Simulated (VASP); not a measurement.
# Cs3CdBrF4 (I4/mcm) in VASP: a series of runs, part 2 of 2

VASP 6.6.1. The steps go on from the part before.

## Step 3: Relaxation of the atoms, PBE

File INCAR:

```
SYSTEM = Cs3CdBrF4
  PREC = Accurate
  ENCUT = 520
  EDIFF = 1E-7
  ISMEAR = -1
  SIGMA = 0.02
  LREAL = Auto
  LASPH = .True.
  NELM = 60
  ALGO = Normal
  ISIF = 2
  LWAVE = .False.
  LCHARG = .False.
  GGA = PE
  IBRION = 2
  NSW = 80
  EDIFFG = -0.02
  KPAR = 4
```

File KPOINTS:

```
regular mesh
0
Gamma
  3 3 3
  0 0 0
```

File POSCAR:

```
Cs3CdBrF4
1.0
   -4.8290701700      4.8290701700      7.9855783900
    4.8290701700     -4.8290701700      7.9855783900
    4.8290701700      4.8290701700     -7.9855783900
Cs Cd F Br
6 2 8 2
Direct
    0.1571939648      0.6571939648      0.8143879296
    0.8428060352      0.3428060352      0.1856120704
    0.6571939648      0.8428060352      0.5000000000
    0.3428060352      0.1571939648      0.5000000000
    0.7500000000      0.7500000000      0.0000000000
    0.2500000000      0.2500000000      0.0000000000
    0.2500000000      0.7500000000      0.5000000000
    0.7500000000      0.2500000000      0.5000000000
    0.8019091301      0.3019091301      0.8029124756
    0.4989966545      0.9989966545      0.1970875244
    0.3019091301      0.4989966545      0.5000000000
    0.9989966545      0.8019091301      0.5000000000
    0.1980908699      0.6980908699      0.1970875244
    0.5010033455      0.0010033455      0.8029124756
    0.6980908699      0.5010033455      0.5000000000
    0.0010033455      0.1980908699      0.5000000000
    0.0000000000      0.0000000000      0.0000000000
    0.5000000000      0.5000000000      0.0000000000
```

Potentials or basis: VASP PAW PBE potentials, release 64 (Cs_sv, Cd, F, Br).

Run with:

```bash
$ cat potpaw_PBE.64/Cs_sv/POTCAR potpaw_PBE.64/Cd/POTCAR potpaw_PBE.64/F/POTCAR potpaw_PBE.64/Br/POTCAR > POTCAR
$ mpirun -np 4 vasp_std > vasp.out
```

OUTCAR:

```text
SYSTEM = Cs3CdBrF4
   PREC = Accurate
   ENCUT = 520
   EDIFF = 1E-7
   ISMEAR = -1
   LREAL = Auto
   LASPH = .True.
   NELM = 60
   ISIF = 2
   GGA = PE
   IBRION = 2
   NSW = 80
   EDIFFG = -0.02

 ion  position               nearest neighbor table
   1  0.157  0.657  0.814-
   2  0.843  0.343  0.186-
   3  0.657  0.843  0.500-
   4  0.343  0.157  0.500-
   5  0.750  0.750  0.000-
   6  0.250  0.250  0.000-
   7  0.250  0.750  0.500-  11 2.61  12 2.61  13 2.61  14 2.61
   8  0.750  0.250  0.500-   9 2.61  10 2.61  15 2.61  16 2.61
   9  0.802  0.302  0.803-   8 2.61
  10  0.499  0.999  0.197-   8 2.61
  11  0.302  0.499  0.500-   7 2.61
  12  0.999  0.802  0.500-   7 2.61
  13  0.198  0.698  0.197-   7 2.61
  14  0.501  0.001  0.803-   7 2.61
  15  0.698  0.501  0.500-   8 2.61
  16  0.001  0.198  0.500-   8 2.61
  17  0.000  0.000  0.000-
  18  0.500  0.500  0.000-

  LATTYP: Found a body centered tetragonal cell.
 ALAT       =     9.6581403400
 C/A-ratio  =     1.6536472051

  Lattice vectors:

 A1 = (  -4.8290701700,   4.8290701700,   7.9855783900)
 A2 = (   4.8290701700,  -4.8290701700,   7.9855783900)
 A3 = (   4.8290701700,   4.8290701700,  -7.9855783900)

Analysis of symmetry for initial positions (statically):
=====================================================================
 Subroutine PRICEL returns:
 Original cell was already a primitive cell.

 Routine SETGRP: Setting up the symmetry group for a
 body centered tetragonal supercell.

 Subroutine GETGRP returns: Found 16 space group operations
 (whereof  8 operations were pure point group operations)
 out of a pool of 16 trial point group operations.

The static configuration has the point symmetry C_4h.
 The point group associated with its full space group is D_4h.

Analysis of symmetry for dynamics (positions and initial velocities):
=====================================================================
 Subroutine PRICEL returns:
 Original cell was already a primitive cell.

 Routine SETGRP: Setting up the symmetry group for a
 body centered tetragonal supercell.

 Subroutine GETGRP returns: Found 16 space group operations
 (whereof  8 operations were pure point group operations)
 out of a pool of 16 trial point group operations.

The dynamic configuration has the point symmetry C_4h.
 The point group associated with its full space group is D_4h.

 Subroutine INISYM returns: Found 16 space group operations
 (whereof  8 operations are pure point group operations),
 and found     1 'primitive' translations

----------------------------------------------------------------------------------------

                                     Primitive cell

  volume of cell :     744.8922

  direct lattice vectors                    reciprocal lattice vectors
    -4.829070170  4.829070170  7.985578390     0.000000000  0.103539601  0.062612872
     4.829070170 -4.829070170  7.985578390     0.103539601  0.000000000  0.062612872
     4.829070170  4.829070170 -7.985578390     0.103539601  0.103539601  0.000000000

  length of vectors
[... 84 lines left out ...]
   NGXF,Y,Z  is equivalent  to a cutoff of  25.31, 25.31, 25.31 a.u.
 SYSTEM =  Cs3CdBrF4
   PREC   = accura    normal or accurate (medium, high low for compatibility)
   ISTART =      0    job   : 0-new  1-cont  2-samecut
   ICHARG =      2    charge: 1-file 2-atom 10-const
   ISPIN  =      1    spin polarized calculation?
   LNONCOLLINEAR =      F non collinear calculations
   LSORBIT =      F    spin-orbit coupling
   LASPH  =      T    aspherical Exc in radial PAW
   ENCUT  =  520.0 eV  38.22 Ry    6.18 a.u.  19.54 19.54 19.54*2*pi/ulx,y,z
   NELM   =     60;   NELMIN=  2; NELMDL= -5     # of ELM steps
   EDIFF  = 0.1E-06   stopping-criterion for ELM
   LREAL  =      T    real-space projection
   EDIFFG = -.2E-01   stopping-criterion for IOM
   NSW    =     80    number of steps for IOM
   IBRION =      2    ionic relax: 0-MD 1-quasi-New 2-CG
   NFREE  =      1    steps in history (QN), initial steepest desc. (CG)
   ISIF   =      2    stress and relaxation
   ISYM   =      2    0-nonsym 1-usesym 2-fastsym
   POTIM  = 0.5000    time-step for ionic-motion
   TEBEG  =    0.0;   TEEND  =   0.0 temperature during run
   PSTRESS=    0.0 pullay stress
   NELECT =     148.0000    total number of electrons
   NUPDOWN=      -1.0000    fix difference up-down
   EMIN   =  10.00;   EMAX   =-10.00  energy-range for DOS
   EFERMI =   0.00;   METHOD = LEGACY
   ISMEAR =    -1;   SIGMA  =   0.02  broadening in eV -4-tet -1-fermi 0-gaus
   EFERMI_NEDOS =   21; number of points for ismear=-14 and -15
   IALGO  =     38    algorithm
   IMIX   =      4    mixing-type and parameters
     AMIX     =   0.40;   BMIX     =  1.00
     AMIX_MAG =   1.60;   BMIX_MAG =  1.00
  volume/ion in A,a.u.               =      41.38       279.27
  Fermi-wavevector in a.u.,A,eV,Ry     =   0.955281  1.805218 12.416145  0.912561
  Thomas-Fermi vector in A             =   2.084104
   LORBIT       =      0    0 simple, 1 ext, 2 COOP (PROOUT), +10 PAW based schemes
   GGA     = PE    functional components
   LHFCALC =     F    Hartree Fock is set to
   AEXX    =    0.0000 exact exchange contribution
   IVDW    =     0    specifies the selected vdW correction
   LEPSILON=     F    determine dielectric tensor
   LRPA    =     F    only Hartree local field effects (RPA)
 conjugate gradient relaxation of ions
 non-spin polarized calculation
  energy-cutoff  :      520.00
  volume of cell :      744.89
 maximum number of plane-waves:     20084
 NGX is ok and might be reduce to    80

--------------------------------------- Ionic step        1  -------------------------------------------

 number of electron     148.0000007 magnetization

 Free energy of the ion-electron system (eV)
  ---------------------------------------------------
  ext. energy  EPLUGINS =         0.00000000
  ---------------------------------------------------
  free energy    TOTEN  =       -59.24385069 eV

  energy without entropy =      -59.24385069  energy(sigma->0) =      -59.24385069

------------------------ aborting loop because EDIFF is reached ----------------------------------------

  FORCE on cell =-STRESS in cart. coord.  units (eV):
  Direction    XX          YY          ZZ          XY          YZ          ZX
  --------------------------------------------------------------------------------------
  -------------------------------------------------------------------------------------
  Total      -17.5565371    -17.5565371    -19.6913585      0.0000000     -0.0000000     -0.0000000
  in kB      -37.7620916    -37.7620916    -42.3538466      0.0000000     -0.0000000     -0.0000000
  external PRESSURE =     -39.2926766 kB  Pullay stress =       0.0000000 kB
[... 137 lines left out ...]
  FREE ENERGIE OF THE ION-ELECTRON SYSTEM (eV)
  ---------------------------------------------------
  free  energy   TOTEN  =       -62.6001022457 eV

  energy  without entropy=      -62.6001022457  energy(sigma->0) =      -62.60010225

[... ionic steps 4 to 21 ...]

--------------------------------------- Ionic step       22  -------------------------------------------

 number of electron     148.0000026 magnetization

------------------------ aborting loop because EDIFF is reached ----------------------------------------
[... 99 lines left out ...]
--------------------------------------- Ionic step       24  -------------------------------------------

 number of electron     148.0000041 magnetization

 Free energy of the ion-electron system (eV)
  ---------------------------------------------------
  ext. energy  EPLUGINS =         0.00000000
  ---------------------------------------------------
  free energy    TOTEN  =       -63.37106833 eV

  energy without entropy =      -63.37106833  energy(sigma->0) =      -63.37106833

 E-fermi :  -2.1473     XC(G=0):  -6.4032

 val. band max:       -2.6317362226   @ k =   0.0000   0.0000   0.0000
 cond. band min:       0.7122333345   @ k =   0.0000   0.0000   0.0000
 fundamental gap:      3.3439695571
 Fermi energy:        -2.1473076135

 k-point     1 :       0.0000    0.0000    0.0000
  band No.  band energies     occupation
      1     -22.9521      2.00000
      2     -22.9516      2.00000
      3     -22.4071      2.00000
      4     -22.3733      2.00000
      5     -22.3151      2.00000
      6     -22.2801      2.00000
[... 523 lines left out ...]
     85       3.8260      0.00000
     86       4.0402      0.00000
 [bands above 86 left out]

------------------------ aborting loop because EDIFF is reached ----------------------------------------

  FORCE on cell =-STRESS in cart. coord.  units (eV):
  Direction    XX          YY          ZZ          XY          YZ          ZX
  --------------------------------------------------------------------------------------
  -------------------------------------------------------------------------------------
  Total       -5.7446290     -5.7446290    -12.2992327      0.0000000      0.0000000      0.0000000
  in kB      -12.3560361    -12.3560361    -26.4542346      0.0000000      0.0000000      0.0000000
  external PRESSURE =     -17.0554356 kB  Pullay stress =       0.0000000 kB
[... 33 lines left out ...]
  FREE ENERGIE OF THE ION-ELECTRON SYSTEM (eV)
  ---------------------------------------------------
  free  energy   TOTEN  =       -63.3710683279 eV

  energy  without entropy=      -63.3710683279  energy(sigma->0) =      -63.37106833

 reached required accuracy - stopping structural energy minimisation
```

It took 1.7 h on 4 MPI ranks of Intel Xeon Platinum 8488C (Sapphire Rapids), shared host; peak memory 1.3 GiB.

Results:

* Free energy: -63.3711 eV
* Energy gained by relaxing: 229.3 meV/atom
* Ionic steps: 24
* Pressure after relaxing: -1.7 GPa
* Largest force after relaxing: 0.013 eV/Å
* Band gap on the k mesh: 3.34 eV

Forces on the atoms (eV/Å):
```
Cs   0.009  0.009  0.000
Cs  -0.009 -0.009  0.000
Cs  -0.009  0.009  0.000
Cs   0.009 -0.009  0.000
Cs   0.000  0.000  0.000
Cs   0.000  0.000  0.000
Cd   0.000  0.000  0.000
Cd   0.000  0.000  0.000
F    0.006  0.006  0.001
F   -0.006 -0.006  0.001
F   -0.006  0.006  0.001
F    0.006 -0.006  0.001
F   -0.006 -0.006 -0.001
F    0.006  0.006 -0.001
F    0.006 -0.006 -0.001
F   -0.006  0.006 -0.001
Br   0.000  0.000  0.000
Br   0.000  0.000  0.000
```

Stress tensor (GPa, compression positive):
```
-1.24  0.00  0.00
 0.00 -1.24  0.00
 0.00  0.00 -2.65
```

Step by step:
```tsv
step	energy change (eV)	largest force (eV/Å)	pressure (GPa)
1	0.0000	1.5655	-3.93
2	-0.9488	1.5310	-3.83
3	-3.3563	0.9632	-2.95
4	2.8059	7.0543	5.68
5	-3.7176	0.6587	-2.54
6	-3.9227	0.3213	-1.43
7	-3.9461	0.1671	-1.79
8	-3.9466	0.1759	-1.69
9	-3.9677	0.1617	-1.69
10	-4.0200	0.1162	-1.71
11	-4.0678	0.0929	-1.77
12	-4.0680	0.0976	-1.78
13	-4.0781	0.1001	-1.67
14	-4.0810	0.1103	-1.60
15	-4.0859	0.1015	-1.61
16	-4.0994	0.0897	-1.64
17	-4.1187	0.0610	-1.70
18	-4.1080	0.0988	-1.77
19	-4.1242	0.0344	-1.73
20	-4.1245	0.0371	-1.74
21	-4.1245	0.0348	-1.73
22	-4.1258	0.0259	-1.71
23	-4.1267	0.0376	-1.67
24	-4.1272	0.0128	-1.71
```

Final structure:
```
CELL_PARAMETERS angstrom
-4.82907 4.82907 7.98558
4.82907 -4.82907 7.98558
4.82907 4.82907 -7.98558
ATOMIC_POSITIONS crystal
Cs 0.14470 0.64470 0.78940
Cs 0.85530 0.35530 0.21060
Cs 0.64470 0.85530 0.50000
Cs 0.35530 0.14470 0.50000
Cs 0.75000 0.75000 0.00000
Cs 0.25000 0.25000 0.00000
Cd 0.25000 0.75000 0.50000
Cd 0.75000 0.25000 0.50000
F 0.76522 0.26522 0.72387
F 0.54136 0.04136 0.27613
F 0.26522 0.54136 0.50000
F 0.04136 0.76522 0.50000
F 0.23478 0.73478 0.27613
F 0.45864 0.95864 0.72387
F 0.73478 0.45864 0.50000
F 0.95864 0.23478 0.50000
Br 0.00000 0.00000 0.00000
Br 0.50000 0.50000 0.00000
```

Caveat: spin-orbit coupling is left out, which moves the levels of the heavy elements.
